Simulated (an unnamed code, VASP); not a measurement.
## Sr: VASP beside the unnamed code

```
Sr
1.0
     0.00000    2.95843    2.95843
     2.95843    0.00000    2.95843
     2.95843    2.95843    0.00000
Sr
1
Direct
  0.00000 0.00000 0.00000
```

Alike in both runs: functional PBEsol; k mesh 12 × 12 × 12; occupations gaussian, width 0.1 eV; no spin polarisation.

The unnamed code relaxed the structure, and its values are those at the end. VASP's run is a single point on that final structure, the one shown.

|  | VASP | unnamed code |
| --- | --- | --- |
| version | VASP 6.6.1 | unnamed code |
| potentials or method | VASP PAW PBE potentials, release 64 (Sr_sv) | scalar-relativistic, plane waves, PAW |
| plane-wave cutoff (eV) | 520 | 420 |
| valence electrons in the cell | 10 | 10 |

```csv
,VASP,unnamed code,unnamed code less VASP
gap on the k mesh at the Fermi level (eV),none,none,-
pressure (GPa),0.0,0.0,-0.01
```

VASP's potentials were made for PBE, not for PBEsol, and the unnamed code warns of the same on its side. A gap of «none» marks a metal or a gap that the smearing closes.

How long it took:

|  | VASP | unnamed code |
| --- | --- | --- |
| wall time | not given | 1.8 s |
| run on | 1 core | 4 threads |
| processor | Intel Xeon 8259CL | Arm Neoverse V2 |
| launch command | `mpirun -np 1 vasp_std > vasp.out` | `dft run input.yaml --threads 4 --pin off --max-ram 10240MiB --backend cpu --events-out ev --progress --plain --runs-dir out` |

Each run was timed once on a host shared with other jobs, which can slow it. The unnamed code's time covers its whole relaxation, of 3 steps. The unnamed code was a development build.
